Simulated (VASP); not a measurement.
# Ti14Sn (a cell with a defect) in VASP: settings compared

Aim: see how the results for Ti14Sn (a cell with a defect) move with the level of theory and the settings. Levels: PBE, PBEsol. Tasks: single point.

Program: VASP 6.6.1. These are calculated values, not measurements. Logs are shortened: lines on timing, memory, paths and dates and some standing lists are left out, and cuts for length are marked.

**1. The cell of the first run**

The cell holds a defect, 15 atoms: a = 5.879 Å, b = 5.879 Å, c = 9.297 Å, α = 90.00°, β = 90.00°, γ = 120.00°.

**2. Single point, PBE**

INCAR reads:

```
SYSTEM = Ti14Sn
PREC = Accurate ; ENCUT = 400
EDIFF = 1E-6 ; ISMEAR = 1
SIGMA = 0.1 ; LREAL = .FALSE.
LASPH = .TRUE. ; NELM = 120
ALGO = Normal ; ISIF = 2
LWAVE = .FALSE. ; LCHARG = .TRUE.
GGA = PE ; LELF = .TRUE.
LVHAR = .TRUE. ; NBANDS = 104
GGA_COMPAT = .FALSE.
```

KPOINTS reads:

```
Automatic mesh
0
G
  4 4 2
  0 0 0
```

POSCAR reads:

```
Ti14Sn
1.0
    5.8787149800      0.0000000600      0.0000000000
   -2.9393575400      5.0911164800      0.0000000000
    0.0000000000      0.0000000000      9.2970418700
Ti Sn
14 1
Direct
    0.1671126255      0.3305465504      0.1269487668
    0.3354811365      0.1620520731      0.8655541314
    0.1588062265      0.8355831196      0.1173173161
    0.3096918975      0.7109888363      0.3606304077
    0.1936453437      0.7823065931      0.6313780321
    0.3441524104      0.6568217389      0.8746093772
    0.6618103230      0.3391112671      0.1178305977
    0.7874680924      0.1888271377      0.3610669982
    0.7156857131      0.3046928828      0.6318464606
    0.8406438852      0.1538063316      0.8751114724
    0.6554283779      0.8425424909      0.1209416948
    0.8053222694      0.6935604333      0.3631422819
    0.6984815717      0.8002759265      0.6292960795
    0.8474971976      0.6504290291      0.8715260309
    0.2517642415      0.2465284363      0.4962235370
```

Potentials or basis: VASP PAW PBE potentials, release 64 (Ti_sv, Sn_d).

The run is started by

```bash
cat potpaw_PBE.64/Ti_sv/POTCAR potpaw_PBE.64/Sn_d/POTCAR > POTCAR
mpirun -np 1 vasp_std > vasp.out
```

OUTCAR:

```text
SYSTEM = Ti14Sn
   PREC = Accurate
   ENCUT = 400
   EDIFF = 1E-6
   ISMEAR = 1
   LREAL = .FALSE.
   LASPH = .TRUE.
   NELM = 120
   ISIF = 2
   GGA = PE

 ion  position               nearest neighbor table
   1  0.167  0.331  0.127-  10 2.87   6 2.88   7 2.88   3 2.89
   2  0.335  0.162  0.866-   3 2.87   7 2.88   6 2.88  10 2.89
   3  0.159  0.836  0.117-   4 2.66  14 2.79   2 2.87   1 2.89  11 2.90  12 2.92   7 2.92   6 2.92

   4  0.310  0.711  0.361-   3 2.66   5 2.70   8 2.81  11 2.85  15 2.87  12 2.92
   5  0.194  0.782  0.631-   6 2.66   4 2.70   9 2.81  14 2.85  15 2.87  13 2.92
   6  0.344  0.657  0.875-   5 2.66  11 2.79   1 2.88   2 2.88  14 2.90  13 2.91  10 2.92   3 2.92

   7  0.662  0.339  0.118-   8 2.66  14 2.79   2 2.88   1 2.88  11 2.90  12 2.91   3 2.92  10 2.92

   8  0.787  0.189  0.361-   7 2.66   9 2.70   4 2.81  11 2.85  15 2.87  12 2.92
   9  0.716  0.305  0.632-  10 2.66   8 2.70   5 2.81  14 2.85  15 2.87  13 2.92
  10  0.841  0.154  0.875-   9 2.66  11 2.79   1 2.87   2 2.89  14 2.90  13 2.92   6 2.92   7 2.92

  11  0.655  0.843  0.121-  12 2.72  10 2.79   6 2.79   4 2.85   8 2.85   3 2.90   7 2.90
  12  0.805  0.694  0.363-  13 2.70  11 2.72   7 2.91   4 2.92   3 2.92   8 2.92  15 3.23  15 3.24

  13  0.698  0.800  0.629-  12 2.70  14 2.72   6 2.91  10 2.92   9 2.92   5 2.92  15 3.23  15 3.24

  14  0.847  0.650  0.872-  13 2.72   3 2.79   7 2.79   9 2.85   5 2.85  10 2.90   6 2.90
  15  0.252  0.247  0.496-   5 2.87   9 2.87   8 2.87   4 2.87  12 3.23  13 3.23  12 3.24  13 3.24

  LATTYP: Found a hexagonal cell.
 ALAT       =     5.8787149800
 C/A-ratio  =     1.5814751866

  Lattice vectors:

 A1 = (   5.8787149800,   0.0000000600,   0.0000000000)
 A2 = (  -2.9393575400,   5.0911164800,   0.0000000000)
 A3 = (   0.0000000000,   0.0000000000,   9.2970418700)

Analysis of symmetry for initial positions (statically):
=====================================================================
 Subroutine PRICEL returns:
 Original cell was already a primitive cell.

 Routine SETGRP: Setting up the symmetry group for a
 hexagonal supercell.

 Subroutine GETGRP returns: Found  1 space group operations
 (whereof  1 operations were pure point group operations)
 out of a pool of 24 trial point group operations.

The static configuration has the point symmetry C_1 .

Analysis of symmetry for dynamics (positions and initial velocities):
=====================================================================
 Subroutine PRICEL returns:
 Original cell was already a primitive cell.

 Routine SETGRP: Setting up the symmetry group for a
 hexagonal supercell.

 Subroutine GETGRP returns: Found  1 space group operations
 (whereof  1 operations were pure point group operations)
 out of a pool of 24 trial point group operations.

The dynamic configuration has the point symmetry C_1 .

 Subroutine INISYM returns: Found  1 space group operations
 (whereof  1 operations are pure point group operations),
 and found     1 'primitive' translations

----------------------------------------------------------------------------------------

                                     Primitive cell

  volume of cell :     278.2532

  direct lattice vectors                    reciprocal lattice vectors
     5.878714980  0.000000060  0.000000000     0.170105201  0.098210286  0.000000000
    -2.939357540  5.091116480  0.000000000    -0.000000002  0.196420569  0.000000000
     0.000000000  0.000000000  9.297041870     0.000000000  0.000000000  0.107561095

  length of vectors
     5.878714980  5.878714975  9.297041870     0.196420569  0.196420569  0.107561095

  position of ions in fractional coordinates (direct lattice)
     0.167112626  0.330546550  0.126948767
     0.335481137  0.162052073  0.865554131
     0.158806226  0.835583120  0.117317316
     0.309691898  0.710988836  0.360630408
     0.193645344  0.782306593  0.631378032
     0.344152410  0.656821739  0.874609377
     0.661810323  0.339111267  0.117830598
     0.787468092  0.188827138  0.361066998
     0.715685713  0.304692883  0.631846461
[... 35 lines left out ...]
  Cartesian coordinates                     Fractional coordinates (reciprocal lattice)
     0.042526300  0.024552571  0.000000000     0.250000000  0.000000000  0.000000000
    -0.000000001  0.049105142  0.000000000     0.000000000  0.250000000  0.000000000
     0.000000000  0.000000000  0.053780547     0.000000000  0.000000000  0.500000000

  Length of vectors
     0.049105142  0.049105142  0.053780547

  Shift w.r.t. Gamma in fractional coordinates (k-lattice)
     0.000000000  0.000000000  0.000000000

 Subroutine IBZKPT returns following result:
 ===========================================

 Found     20 irreducible k-points:

 Following reciprocal coordinates:
            Coordinates               Weight
  0.000000  0.000000  0.000000      1.000000
  0.250000  0.000000  0.000000      2.000000
  0.000000  0.250000  0.000000      2.000000
 -0.250000  0.250000  0.000000      2.000000
  0.500000  0.000000  0.000000      1.000000
  0.000000  0.500000  0.000000      1.000000
[... 12 lines left out ...]
 -0.250000  0.500000  0.500000      2.000000
  0.500000  0.250000  0.500000      2.000000
   k-points           NKPTS =     20   k-points in BZ     NKDIM =     20   number of bands    NBANDS=    104
   number of dos      NEDOS =    301   number of ions     NIONS =     15
   total plane-waves  NPLWV = 102400
   dimension x,y,z NGX =    40 NGY =   40 NGZ =   64
   dimension x,y,z NGXF=    80 NGYF=   80 NGZF=  128
   ions per type =              14   1
   NGX,Y,Z   is equivalent  to a cutoff of  11.31, 11.31, 11.44 a.u.
   NGXF,Y,Z  is equivalent  to a cutoff of  22.62, 22.62, 22.89 a.u.
 SYSTEM =  Ti14Sn
   PREC   = accura    normal or accurate (medium, high low for compatibility)
   ISTART =      0    job   : 0-new  1-cont  2-samecut
   ICHARG =      2    charge: 1-file 2-atom 10-const
   ISPIN  =      1    spin polarized calculation?
   LNONCOLLINEAR =      F non collinear calculations
   LSORBIT =      F    spin-orbit coupling
   LASPH  =      T    aspherical Exc in radial PAW
   ENCUT  =  400.0 eV  29.40 Ry    5.42 a.u.   9.59  9.59 15.16*2*pi/ulx,y,z
   NELM   =    120;   NELMIN=  2; NELMDL= -5     # of ELM steps
   EDIFF  = 0.1E-05   stopping-criterion for ELM
   LREAL  =      F    real-space projection
   EDIFFG = 0.1E-04   stopping-criterion for IOM
   NSW    =      0    number of steps for IOM
   IBRION =     -1    ionic relax: 0-MD 1-quasi-New 2-CG
   NFREE  =      0    steps in history (QN), initial steepest desc. (CG)
   ISIF   =      2    stress and relaxation
   ISYM   =      2    0-nonsym 1-usesym 2-fastsym
   POTIM  = 0.5000    time-step for ionic-motion
   TEBEG  =    0.0;   TEEND  =   0.0 temperature during run
   PSTRESS=    0.0 pullay stress
   NELECT =     182.0000    total number of electrons
   NUPDOWN=      -1.0000    fix difference up-down
   EMIN   =  10.00;   EMAX   =-10.00  energy-range for DOS
   EFERMI =   0.00;   METHOD = LEGACY
   ISMEAR =     1;   SIGMA  =   0.10  broadening in eV -4-tet -1-fermi 0-gaus
   EFERMI_NEDOS =   21; number of points for ismear=-14 and -15
   IALGO  =     38    algorithm
   IMIX   =      4    mixing-type and parameters
     AMIX     =   0.40;   BMIX     =  1.00
     AMIX_MAG =   1.60;   BMIX_MAG =  1.00
  volume/ion in A,a.u.               =      18.55       125.18
  Fermi-wavevector in a.u.,A,eV,Ry     =   1.421080  2.685452 27.476538  2.019469
  Thomas-Fermi vector in A             =   2.541928
   LORBIT       =      0    0 simple, 1 ext, 2 COOP (PROOUT), +10 PAW based schemes
   GGA     = PE    functional components
   LHFCALC =     F    Hartree Fock is set to
   AEXX    =    0.0000 exact exchange contribution
   IVDW    =     0    specifies the selected vdW correction
   LEPSILON=     F    determine dielectric tensor
   LRPA    =     F    only Hartree local field effects (RPA)
 non-spin polarized calculation
 Methfessel and Paxton  Order N= 1 SIGMA  =   0.10
  energy-cutoff  :      400.00
  volume of cell :      278.25
 maximum number of plane-waves:      5107
 NGX is ok and might be reduce to    40
   NGX = 19   NGY = 19   NGZ = 31

 number of electron     182.0000029 magnetization

 Free energy of the ion-electron system (eV)
  ---------------------------------------------------
  ext. energy  EPLUGINS =         0.00000000
  ---------------------------------------------------
  free energy    TOTEN  =      -111.72340753 eV

  energy without entropy =     -111.72502408  energy(sigma->0) =     -111.72394638

 E-fermi :   7.8857     XC(G=0): -11.2178

 val. band max:        7.8808317990   @ k =   0.5000   0.0000   0.0000
 cond. band min:       7.8938009776   @ k =   0.0000   0.0000   0.0000
 fundamental gap:      0.0129691786
 Fermi energy:         7.8856816016

 k-point     1 :       0.0000    0.0000    0.0000
  band No.  band energies     occupation
      1     -48.9371      2.00000
      2     -48.9087      2.00000
      3     -48.8782      2.00000
      4     -48.8308      2.00000
      5     -48.7644      2.00000
      6     -48.7294      2.00000
[... 2109 lines left out ...]
    102       8.7519     -0.00000
    103       8.7964     -0.00000
 [bands above 103 left out]

------------------------ aborting loop because EDIFF is reached ----------------------------------------

  FORCE on cell =-STRESS in cart. coord.  units (eV):
  Direction    XX          YY          ZZ          XY          YZ          ZX
  --------------------------------------------------------------------------------------
  -------------------------------------------------------------------------------------
  Total       -4.6226166     -6.9315564     -5.1363175     -1.9701765     -2.2130397      3.8337657
  in kB      -26.6169465    -39.9117820    -29.5748274    -11.3442422    -12.7426441     22.0747563
  external PRESSURE =     -32.0345186 kB  Pullay stress =       0.0000000 kB

 VOLUME and BASIS-vectors are now :
 -----------------------------------------------------------------------------
  energy-cutoff  :      400.00
  volume of cell :      278.25
      direct lattice vectors                 reciprocal lattice vectors
     5.878714980  0.000000060  0.000000000     0.170105201  0.098210286  0.000000000
    -2.939357540  5.091116480  0.000000000    -0.000000002  0.196420569  0.000000000
     0.000000000  0.000000000  9.297041870     0.000000000  0.000000000  0.107561095

 POSITION                                       TOTAL-FORCE (eV/Angst)
 -----------------------------------------------------------------------------------
      0.01081      1.68285      1.18025         0.000656      0.000193      0.000695
      1.49587      0.82503      8.04709         0.001185      0.001566     -0.002176
     -1.52250      4.25405      1.09070         0.001770     -0.000546     -0.013438
     -0.26926      3.61973      3.35280         0.010043     -0.011279      0.010321
     -1.16109      3.98281      5.86995        -0.005534      0.001597     -0.000151
      0.09254      3.34396      8.13128        -0.003656      0.001878      0.021657
      2.89382      1.72646      1.09548         0.003799     -0.001660     -0.021223
      4.07427      0.96134      3.35686         0.005642     -0.004835      0.004585
      3.31171      1.55123      5.87430        -0.003657      0.000497     -0.007976
      4.48981      0.78305      8.13595        -0.003424      0.001493      0.014141
      1.37654      4.28948      1.12440        -0.006864      0.004589      0.000839
      2.69564      3.53100      3.37615         0.003926     -0.004975     -0.015924
      1.75388      4.07430      5.85059        -0.006287      0.002864      0.016780
      3.07035      3.31141      8.10261         0.007553     -0.004089     -0.001326
      0.75541      1.25510      4.61341        -0.005152      0.012706     -0.006804
 -----------------------------------------------------------------------------------
    total drift:                                0.000951     -0.000611     -0.000211

  FREE ENERGIE OF THE ION-ELECTRON SYSTEM (eV)
  ---------------------------------------------------
  free  energy   TOTEN  =      -111.7234075331 eV

  energy  without entropy=     -111.7250240814  energy(sigma->0) =     -111.72394638
```

It took 12 min on 1 thread of Intel Xeon Platinum 8375C at 2.90GHz (Ice Lake), shared host; peak memory 0.47 GiB.

Results:

```
Free energy            : -111.7234 eV
Pressure               : -3.2 GPa
Largest force          : 0.022 eV/Å
Band gap on the k mesh : zero (bands 91 and 92 overlap by 0.40 eV)
```

Forces in eV/Å, atoms in the order of the input:
```
Ti   0.001  0.000  0.001
Ti   0.001  0.002 -0.002
Ti   0.002 -0.001 -0.013
Ti   0.010 -0.011  0.010
Ti  -0.006  0.002  0.000
Ti  -0.004  0.002  0.022
Ti   0.004 -0.002 -0.021
Ti   0.006 -0.005  0.005
Ti  -0.004  0.000 -0.008
Ti  -0.003  0.001  0.014
Ti  -0.007  0.005  0.001
Ti   0.004 -0.005 -0.016
Ti  -0.006  0.003  0.017
Ti   0.008 -0.004 -0.001
Sn  -0.005  0.013 -0.007
```

Caveat: spin-orbit coupling is left out, which moves the levels of the heavy elements.

(Part 1 of 2 ends here.)
